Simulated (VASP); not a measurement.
# SiGe (I4mm) in VASP: single point with r2SCAN

Aim: the single point of SiGe with r2SCAN.

All numbers are computed with VASP 6.6.1; they aren't measurements. Logs are shortened: lines on timing, memory, paths and dates and some standing lists are left out, and cuts for length are marked.

### 1 The cell of the first run

Symmetry: I4mm, No. 107, tetragonal system. The conventional cell has a = 3.467 Å, b = 3.467 Å, c = 5.460 Å, α = 90.00°, β = 90.00°, γ = 90.00°. Si (site symmetry 4mm) has 6 Ge at 2.33 to 3.13 Å within 3.2 Å. Ge (site symmetry 4mm) has 6 Si at 2.33 to 3.13 Å within 3.2 Å.

### 2 Single point, r2SCAN

POSCAR

```
SiGe
1.0
    0.0000000000      3.4674110000      0.0000000000
    3.4674110000      0.0000000000      0.0000000000
    1.7337060000      1.7337060000     -2.7301950000
Si Ge
1 1
Direct
    0.4270000000      0.4270000000      0.1460000000
    0.0000000000      0.0000000000      0.0000000000
```

INCAR.step1

```
SYSTEM = SiGe
PREC     = Accurate       ! precision mode
ENCUT    = 550            ! plane-wave cutoff, eV
ISMEAR   = -1             ! smearing method
SIGMA    = 0.0876         ! smearing width, eV
LREAL    = .FALSE.        ! projectors in reciprocal space
LASPH    = .TRUE.         ! aspherical terms in the spheres
NELM     = 120            ! most SCF steps
NBANDS   = 16             ! bands
GGA      = PE             ! functional
ALGO     = Normal         ! electronic algorithm
EDIFF    = 1E-5           ! SCF threshold, eV
LWAVE    = .TRUE.         ! write WAVECAR
LCHARG   = .FALSE.        ! write CHGCAR
GGA_COMPAT= .FALSE.
```

INCAR.step2

```
SYSTEM = SiGe
PREC     = Accurate       ! precision mode
ENCUT    = 550            ! plane-wave cutoff, eV
EDIFF    = 1E-6           ! SCF threshold, eV
ISMEAR   = -1             ! smearing method
SIGMA    = 0.0876         ! smearing width, eV
LREAL    = .FALSE.        ! projectors in reciprocal space
LASPH    = .TRUE.         ! aspherical terms in the spheres
NELM     = 120            ! most SCF steps
ALGO     = Normal         ! electronic algorithm
ISIF     = 2              ! what is computed and relaxed
LWAVE    = .FALSE.        ! write WAVECAR
LCHARG   = .TRUE.         ! write CHGCAR
METAGGA  = R2SCAN         ! meta-GGA
LMIXTAU  = .TRUE.       
LELF     = .TRUE.         ! ELF
LVHAR    = .TRUE.       
NBANDS   = 16             ! bands
ISTART   = 1            
GGA_COMPAT= .FALSE.
```

KPOINTS

```
regular mesh
0
G
  12 12 12
  0 0 0
```

Potentials or basis: VASP PAW PBE potentials, release 64 (Si, Ge_d).

On the command line:

```
> cat potpaw_PBE.64/Si/POTCAR potpaw_PBE.64/Ge_d/POTCAR > POTCAR
> cp INCAR.step1 INCAR
> mpirun -np 1 vasp_std > vasp.out
> cp INCAR.step2 INCAR
> mpirun -np 1 vasp_std > vasp.out
```

OUTCAR:

```text
SYSTEM = SiGe
   PREC = Accurate
   ENCUT = 550
   EDIFF = 1E-6
   ISMEAR = -1
   LREAL = .FALSE.
   LASPH = .TRUE.
   NELM = 120
   ISIF = 2
   METAGGA = R2SCAN
   ISTART = 1

 ion  position               nearest neighbor table
   1  0.427  0.427  0.146-   2 2.33   2 2.48   2 2.48   2 2.48   2 2.48
   2  0.000  0.000  0.000-   1 2.33   1 2.48   1 2.48   1 2.48   1 2.48

  LATTYP: Found a body centered tetragonal cell.
 ALAT       =     3.4674110000
 C/A-ratio  =     1.5747743778

  Lattice vectors:

 A1 = (  -1.7337060000,   1.7337050000,   2.7301950000)
 A2 = (   1.7337050000,  -1.7337060000,   2.7301950000)
 A3 = (   1.7337060000,   1.7337060000,  -2.7301950000)

Analysis of symmetry for initial positions (statically):
=====================================================================
 Subroutine PRICEL returns:
 Original cell was already a primitive cell.

 Routine SETGRP: Setting up the symmetry group for a
 body centered tetragonal supercell.

 Subroutine GETGRP returns: Found  8 space group operations
 (whereof  8 operations were pure point group operations)
 out of a pool of 16 trial point group operations.

The static configuration has the point symmetry C_4v.

Analysis of symmetry for dynamics (positions and initial velocities):
=====================================================================
 Subroutine PRICEL returns:
 Original cell was already a primitive cell.

 Routine SETGRP: Setting up the symmetry group for a
 body centered tetragonal supercell.

 Subroutine GETGRP returns: Found  8 space group operations
 (whereof  8 operations were pure point group operations)
 out of a pool of 16 trial point group operations.

The dynamic configuration has the point symmetry C_4v.

 Subroutine INISYM returns: Found  8 space group operations
 (whereof  8 operations are pure point group operations),
 and found     1 'primitive' translations

----------------------------------------------------------------------------------------

                                     Primitive cell

  volume of cell :      32.8250

  direct lattice vectors                    reciprocal lattice vectors
     0.000000000  3.467411000  0.000000000     0.000000000  0.288399616  0.183137155
     3.467411000  0.000000000  0.000000000     0.288399616  0.000000000  0.183137155
     1.733706000  1.733706000 -2.730195000     0.000000000  0.000000000 -0.366274204

  length of vectors
     3.467411000  3.467411000  3.669528270     0.341633657  0.341633657  0.366274204

  position of ions in fractional coordinates (direct lattice)
     0.427000000  0.427000000  0.146000000
     0.000000000  0.000000000  0.000000000

  ion indices of the primitive-cell ions
   primitive index   ion index
                 1           1
                 2           2

----------------------------------------------------------------------------------------

 KPOINTS: regular mesh

Automatic generation of k-mesh.
 Grid dimensions read from file:
 generate k-points for:   12   12   12

 Generating k-lattice:

  Cartesian coordinates                     Fractional coordinates (reciprocal lattice)
     0.000000000  0.024033301  0.015261430     0.083333333  0.000000000 -0.000000000
     0.024033301  0.000000000  0.015261430     0.000000000  0.083333333 -0.000000000
     0.000000000  0.000000000 -0.030522850     0.000000000  0.000000000  0.083333333

  Length of vectors
     0.028469471  0.028469471  0.030522850

  Shift w.r.t. Gamma in fractional coordinates (k-lattice)
     0.000000000  0.000000000  0.000000000

 Subroutine IBZKPT returns following result:
 ===========================================

 Found    163 irreducible k-points:

 Following reciprocal coordinates:
            Coordinates               Weight
  0.000000  0.000000  0.000000      1.000000
  0.083333  0.000000  0.000000      8.000000
  0.166667  0.000000  0.000000      8.000000
  0.250000  0.000000  0.000000      8.000000
  0.333333  0.000000  0.000000      8.000000
  0.416667  0.000000  0.000000      8.000000
[... 16 lines left out ...]
  0.500000  0.166667  0.000000     16.000000
 -0.416667  0.166667 -0.000000     16.000000
 [... further k-points ...]
   k-points           NKPTS =    163   k-points in BZ     NKDIM =    163   number of bands    NBANDS=     16
   number of dos      NEDOS =    301   number of ions     NIONS =      2
   total plane-waves  NPLWV =  21952
   dimension x,y,z NGX =    28 NGY =   28 NGZ =   28
   dimension x,y,z NGXF=    56 NGYF=   56 NGZF=   56
   ions per type =               1   1
   NGX,Y,Z   is equivalent  to a cutoff of  13.42, 13.42, 12.69 a.u.
   NGXF,Y,Z  is equivalent  to a cutoff of  26.85, 26.85, 25.37 a.u.
 SYSTEM =  SiGe
   PREC   = accura    normal or accurate (medium, high low for compatibility)
   ISTART =      1    job   : 0-new  1-cont  2-samecut
   ICHARG =      0    charge: 1-file 2-atom 10-const
   ISPIN  =      1    spin polarized calculation?
   LNONCOLLINEAR =      F non collinear calculations
   LSORBIT =      F    spin-orbit coupling
   LASPH  =      T    aspherical Exc in radial PAW
   ENCUT  =  550.0 eV  40.42 Ry    6.36 a.u.   6.63  6.63  7.02*2*pi/ulx,y,z
   NELM   =    120;   NELMIN=  2; NELMDL=  0     # of ELM steps
   EDIFF  = 0.1E-05   stopping-criterion for ELM
   LREAL  =      F    real-space projection
   EDIFFG = 0.1E-04   stopping-criterion for IOM
   NSW    =      0    number of steps for IOM
   IBRION =     -1    ionic relax: 0-MD 1-quasi-New 2-CG
   NFREE  =      0    steps in history (QN), initial steepest desc. (CG)
   ISIF   =      2    stress and relaxation
   ISYM   =      2    0-nonsym 1-usesym 2-fastsym
   POTIM  = 0.5000    time-step for ionic-motion
   TEBEG  =    0.0;   TEEND  =   0.0 temperature during run
   PSTRESS=    0.0 pullay stress
   NELECT =      18.0000    total number of electrons
   NUPDOWN=      -1.0000    fix difference up-down
   EMIN   =  10.00;   EMAX   =-10.00  energy-range for DOS
   EFERMI =   0.00;   METHOD = LEGACY
   ISMEAR =    -1;   SIGMA  =   0.09  broadening in eV -4-tet -1-fermi 0-gaus
   EFERMI_NEDOS =   21; number of points for ismear=-14 and -15
   IALGO  =     38    algorithm
   IMIX   =      4    mixing-type and parameters
     AMIX     =   0.40;   BMIX     =  1.00
     AMIX_MAG =   1.60;   BMIX_MAG =  1.00
  volume/ion in A,a.u.               =      16.41       110.76
  Fermi-wavevector in a.u.,A,eV,Ry     =   1.339978  2.532191 24.429807  1.795540
  Thomas-Fermi vector in A             =   2.468327
   LORBIT       =      0    0 simple, 1 ext, 2 COOP (PROOUT), +10 PAW based schemes
   METAGGA = R2SCAN    functional components
   LHFCALC =     F    Hartree Fock is set to
   AEXX    =    0.0000 exact exchange contribution
   IVDW    =     0    specifies the selected vdW correction
   LEPSILON=     F    determine dielectric tensor
   LRPA    =     F    only Hartree local field effects (RPA)
 non-spin polarized calculation
  energy-cutoff  :      550.00
  volume of cell :       32.82
 maximum number of plane-waves:       990
   NGX = 13   NGY = 13   NGZ = 15

 number of electron      17.9999999 magnetization

 Free energy of the ion-electron system (eV)
  ---------------------------------------------------
  ext. energy  EPLUGINS =         0.00000000
  ---------------------------------------------------
  free energy    TOTEN  =       -21.61982131 eV

  energy without entropy =      -21.59823438  energy(sigma->0) =      -21.60902785

 E-fermi :   7.9182     XC(G=0): -12.0161

 val. band max:        7.8646721226   @ k =   0.4167   0.3333   0.0833
 cond. band min:       7.9299536041   @ k =   0.2500   0.1667   0.0833
 fundamental gap:      0.0652814815
 Fermi energy:         7.9181989277

 k-point     1 :       0.0000    0.0000    0.0000
  band No.  band energies     occupation
      1     -17.1425      2.00000
      2     -17.1412      2.00000
      3     -17.1234      2.00000
      4     -17.1045      2.00000
      5     -17.1045      2.00000
      6      -6.5193      2.00000
[... 8 lines left out ...]
     15      17.1317      0.00000
     16      18.5095      0.00000

 k-point     2 :       0.0833    0.0000    0.0000
  band No.  band energies     occupation
      1     -17.1431      2.00000
      2     -17.1410      2.00000
      3     -17.1222      2.00000
      4     -17.1044      2.00000
      5     -17.1037      2.00000
      6      -6.3971      2.00000
[... 8 lines left out ...]
     15      16.9232      0.00000
     16      17.1637      0.00000

 k-point     3 :       0.1667    0.0000    0.0000
  band No.  band energies     occupation
      1     -17.1449      2.00000
      2     -17.1410      2.00000
      3     -17.1185      2.00000
      4     -17.1040      2.00000
      5     -17.1014      2.00000
      6      -6.0312      2.00000
[... 8 lines left out ...]
     15      16.1552      0.00000
     16      16.7366      0.00000

 k-point     4 :       0.2500    0.0000    0.0000
  band No.  band energies     occupation
      1     -17.1474      2.00000
      2     -17.1415      2.00000
      3     -17.1137      2.00000
      4     -17.1027      2.00000
      5     -17.0982      2.00000
      6      -5.4245      2.00000
[... 8 lines left out ...]
     15      16.7116      0.00000
     16      17.5742      0.00000
[... 324 lines left out ...]
 k-point    22 :       0.4167    0.1667    0.0000
  band No.  band energies     occupation
      1     -17.1568      2.00000
      2     -17.1393      2.00000
      3     -17.1055      2.00000
      4     -17.0956      2.00000
      5     -17.0925      2.00000
      6      -2.5465      2.00000
[... 8 lines left out ...]
     15      19.6603      0.00000
     16      21.3225      0.00000

 k-point    23 :       0.5000    0.1667    0.0000
  band No.  band energies     occupation
      1     -17.1580      2.00000
      2     -17.1382      2.00000
      3     -17.1063      2.00000
      4     -17.0957      2.00000
      5     -17.0915      2.00000
      6      -2.6514      2.00000
[... 8 lines left out ...]
     15      20.9511      0.00000
     16      22.9799      0.00000

 k-point    24 :      -0.4167    0.1667   -0.0000
  band No.  band energies     occupation
      1     -17.1576      2.00000
      2     -17.1369      2.00000
      3     -17.1079      2.00000
      4     -17.0974      2.00000
      5     -17.0926      2.00000
      6      -3.7117      2.00000
[... 8 lines left out ...]
     15      21.0076      0.00000
     16      22.5212      0.00000

 [... further k-points ...]
[... 5 lines left out ...]
  --------------------------------------------------------------------------------------
  -------------------------------------------------------------------------------------
  Total        1.9179744      1.9179744      3.6776686      0.0000000     -0.0000007     -0.0000007
  in kB       93.6157856     93.6157856    179.5059576      0.0000000     -0.0000329     -0.0000329
  external PRESSURE =     122.2458429 kB  Pullay stress =       0.0000000 kB

 VOLUME and BASIS-vectors are now :
 -----------------------------------------------------------------------------
  energy-cutoff  :      550.00
  volume of cell :       32.82
      direct lattice vectors                 reciprocal lattice vectors
     0.000000000  3.467411000  0.000000000     0.000000000  0.288399616  0.183137155
     3.467411000  0.000000000  0.000000000     0.288399616  0.000000000  0.183137155
     1.733706000  1.733706000 -2.730195000     0.000000000  0.000000000 -0.366274204

 POSITION                                       TOTAL-FORCE (eV/Angst)
 -----------------------------------------------------------------------------------
      1.73371      1.73371     -0.39861        -0.000000     -0.000000      0.327679
      0.00000      0.00000      0.00000         0.000000      0.000000     -0.327679
 -----------------------------------------------------------------------------------
    total drift:                                0.000006      0.000006      0.000143

  FREE ENERGIE OF THE ION-ELECTRON SYSTEM (eV)
  ---------------------------------------------------
  free  energy   TOTEN  =       -21.6198213075 eV

  energy  without entropy=      -21.5982343833  energy(sigma->0) =      -21.60902785
```

Wall time 5.9 min (1 thread of Intel Xeon (Emerald Rapids), shared host); peak memory 0.23 GiB.

Results:

```
Free energy            : -21.6198 eV
Pressure               : 12.2 GPa
Largest force          : 0.328 eV/Å
Band gap on the k mesh : zero (bands 9 and 10 overlap by 4.23 eV)
```

Forces in eV/Å, atoms in the order of the input:
```
Si   0.000  0.000  0.328
Ge   0.000  0.000 -0.328
```

Caveat: the stress differs along the axes, from 9 to 18 GPa; the PAW data sets were made with another functional, which shifts forces and pressure a little.

The gap in the log of VASP goes by the Fermi energy; the results here count the filled bands.